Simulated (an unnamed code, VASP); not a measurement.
# Na2TlHgF6: VASP beside the unnamed code

File INCAR:

```
SYSTEM = Na2TlHgF6
PREC = Accurate ; ENCUT = 520
EDIFF = 1E-6 ; ISMEAR = 0
SIGMA = 0.1 ; LREAL = .False.
LASPH = .True. ; NELM = 60
ALGO = Normal ; ISIF = 2
LWAVE = .False. ; LCHARG = .False.
GGA = PE ; NBANDS = 52
```

Contents of KPOINTS:

```
Automatic mesh
0
Gamma
  8 8 8
  0 0 0
```

The input POSCAR:

```
Na2TlHgF6
1.0
    0.0000000000      4.7102301544      4.7102301544
    4.7102301544      0.0000000000      4.7102301544
    4.7102301544      4.7102301544      0.0000000000
Na Tl Hg F
2 1 1 6
Direct
    0.7500000000      0.7500000000      0.7500000000
    0.2500000000      0.2500000000      0.2500000000
    0.0000000000      0.0000000000      0.0000000000
    0.5000000000      0.5000000000      0.5000000000
    0.7425463633      0.2574536367      0.2574536367
    0.2574536367      0.2574536367      0.7425463633
    0.2574536367      0.7425463633      0.7425463633
    0.2574536367      0.7425463633      0.2574536367
    0.7425463633      0.2574536367      0.7425463633
    0.7425463633      0.7425463633      0.2574536367
```

Input for the unnamed code:

```yaml
crystal:
  lattice:
    - [0.0, 4.7102301544, 4.7102301544]
    - [4.7102301544, 0.0, 4.7102301544]
    - [4.7102301544, 4.7102301544, 0.0]
  atoms:
    - { symbol: Na, position: [0.75, 0.75, 0.75] }
    - { symbol: Na, position: [0.25, 0.25, 0.25] }
    - { symbol: Tl, position: [0.0, 0.0, 0.0] }
    - { symbol: Hg, position: [0.5, 0.5, 0.5] }
    - { symbol: F, position: [0.7425463633, 0.2574536367, 0.2574536367] }
    - { symbol: F, position: [0.2574536367, 0.2574536367, 0.7425463633] }
    - { symbol: F, position: [0.2574536367, 0.7425463633, 0.7425463633] }
    - { symbol: F, position: [0.2574536367, 0.7425463633, 0.2574536367] }
    - { symbol: F, position: [0.7425463633, 0.2574536367, 0.7425463633] }
    - { symbol: F, position: [0.7425463633, 0.7425463633, 0.2574536367] }
basis:
  ecutwfc: 420
kpoints:
  mp_grid: { grid: [8, 8, 8] }
hamiltonian:
  xc: pbe
scf:
  occupations: { method: gaussian, width: 0.1 }
output:
  forces: true
  stress: true
  eigenvalues: true
```

Alike in both runs: task single point; functional PBE; k mesh 8 × 8 × 8; occupations gaussian, width 0.1 eV; no spin polarisation.

```csv
,VASP,unnamed code
version,VASP 6.6.1,unnamed code
potentials or method,"VASP PAW PBE potentials, release 64 (Na_pv, Tl_d, Hg, F)","scalar-relativistic, plane waves, PAW"
plane-wave cutoff (eV),520,420
valence electrons in the cell,81,93
```

```tsv
	VASP	unnamed code	unnamed code less VASP
gap on the k mesh at the Fermi level (eV)	none	none	-
pressure (GPa)	-2.2	-2.2	-0.02
rms of the force components (eV/Å)	0.196	0.170	-0.0259
```

Atom by atom the forces differ by 0.026 eV/Å (rms over components). A gap of «none» marks a metal or a gap that the smearing closes. VASP's potentials hold 81 valence electrons a cell and the unnamed code's 93, so a difference there can come from the potentials and not from the codes.

Neither program's run includes spin-orbit coupling.

How long it took:

- unnamed code: 17 s of wall time on 2 threads (processor not recorded), started by `dft run input.yaml --threads 2 --pin off --max-ram 2662MiB --backend cpu --events-out ev --progress --plain --runs-dir out`.

Each time is that of a single run on a shared host, so it is rough. A time includes anything else that the run computed. The unnamed code was a development build.
